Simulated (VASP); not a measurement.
Here is a VASP 6.6.1 calculation.

Contents of POSCAR:

```
H
1.0
    8.0000000000      0.0000000000      0.0000000000
    0.0000000000      8.0000000000      0.0000000000
    0.0000000000      0.0000000000      8.0000000000
H
2
Direct
    0.5000000000      0.5000000000      0.4593750000
    0.5000000000      0.5000000000      0.5406250000
```

Contents of INCAR.step1:

```
PREC = Accurate
ENCUT = 440
ISMEAR = 0
SIGMA = 0.01
LREAL = F
LASPH = T
NELM = 120
NBANDS = 8
GGA = PE
ALGO = Normal
EDIFF = 1E-5
LWAVE = T
LCHARG = F
GGA_COMPAT = F
NELMDL = -8
```

The input INCAR.step2:

```
PREC = Accurate
ENCUT = 440
EDIFF = 1E-6
ISMEAR = 0
SIGMA = 0.01
LREAL = F
LASPH = T
NELM = 120
ALGO = Normal
ISIF = 2
LWAVE = F
LCHARG = F
METAGGA = R2SCAN
LMIXTAU = T
NBANDS = 8
ISTART = 1
GGA_COMPAT = F
```

File KPOINTS:

```
regular mesh
0
Gamma
  1 1 1
```

Potentials or basis: VASP PAW PBE potentials, release 64 (H).

Command:

```console
$ cat potpaw_PBE.64/H/POTCAR > POTCAR
$ cp INCAR.step1 INCAR
$ mpirun -np 1 vasp_gam > vasp.out
$ cp INCAR.step2 INCAR
$ mpirun -np 1 vasp_gam > vasp.out
```

Estimate the largest force.

4.573 eV/Å.

Predict the gap between the frontier levels.

11.43 eV.

Forces in eV/Å, atoms in the order of the input:
```
H    0.000  0.000 -4.573
H    0.000  0.000  4.573
```

Caveat: the PAW data sets were made with another functional, which shifts forces and pressure a little.

Cost: the r2SCAN single point behind this (2 atoms in its input) took 1.7 min (wall time) on one MPI rank of AMD EPYC 7R43 (Zen 3). The host was shared with other jobs.
